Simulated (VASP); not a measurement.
Write the native input for VASP 6.6.1 that does the following.

```yaml
Task: single point
Functional: HSE06
Potentials_or_basis: VASP PAW PBE potentials, release 64 (Ca_sv, O)
Cutoff: 520 eV
k_mesh: 5 × 5 × 5
Occupations: gaussian, width 0.01 eV
Spin: no spin polarisation
Dipole_correction: no
Grid_for_exact_exchange_PRECFOCK: Normal
Further_INCAR_settings: ALGO = Normal; EDIFF = 1e-06; NBANDS = 15
Share_of_exact_exchange: 0.25
Screening_parameter: 0.2079 1/Å
```

The system is CaO.

```
Ca O
1.0
     0.00000    2.39755    2.39755
     2.39755    0.00000    2.39755
     2.39755    2.39755    0.00000
Ca O
1 1
Direct
  0.00000 0.00000 0.00000
  0.50000 0.50000 0.50000
```

These files were run (other wordings do the same):

POSCAR

```
CaO
1.0
    0.0000000000      2.3975473901      2.3975473901
    2.3975473901      0.0000000000      2.3975473901
    2.3975473901      2.3975473901      0.0000000000
Ca O
1 1
Direct
    0.0000000000      0.0000000000      0.0000000000
    0.5000000000      0.5000000000      0.5000000000
```

INCAR.step1

```
PREC = Accurate
ENCUT = 520
EDIFF = 1E-5
ISMEAR = 0
SIGMA = 0.01
LREAL = False
LASPH = True
NELM = 60
ALGO = Normal
ISIF = 2
LWAVE = True
LCHARG = False
NBANDS = 15
GGA = PE
```

INCAR.step2

```
PREC = Accurate
ENCUT = 520
EDIFF = 1E-6
ISMEAR = 0
SIGMA = 0.01
LREAL = False
LASPH = True
NELM = 60
ALGO = Normal
ISIF = 2
LWAVE = False
LCHARG = False
GGA = PE
LHFCALC = True
HFSCREEN = 0.2079
PRECFOCK = Normal
NBANDS = 15
ISTART = 1
```

KPOINTS

```
Automatic mesh
0
Gamma
  5 5 5
```

Potentials or basis: VASP PAW PBE potentials, release 64 (Ca_sv, O).

The run is started by

```bash
$ cat potpaw_PBE.64/Ca_sv/POTCAR potpaw_PBE.64/O/POTCAR > POTCAR
$ cp INCAR.step1 INCAR
$ mpirun -np 1 vasp_std > vasp.out
$ cp INCAR.step2 INCAR
$ mpirun -np 1 vasp_std > vasp.out
```

It gave:

The pressure is 1.0 GPa. The band gap on the k mesh is 5.49 eV (least direct gap 5.91 eV).

Caveat: the k points lie up to 0.45 Å⁻¹ apart; the PAW data sets were made with another functional, which shifts forces and pressure a little; an odd mesh through Γ misses points on the zone boundary, where band edges can lie.

Wall time 8 min on 1 thread of Intel(R) Xeon(R) Platinum 8488C (Sapphire Rapids), on a shared host, peak memory 0.26 GiB.
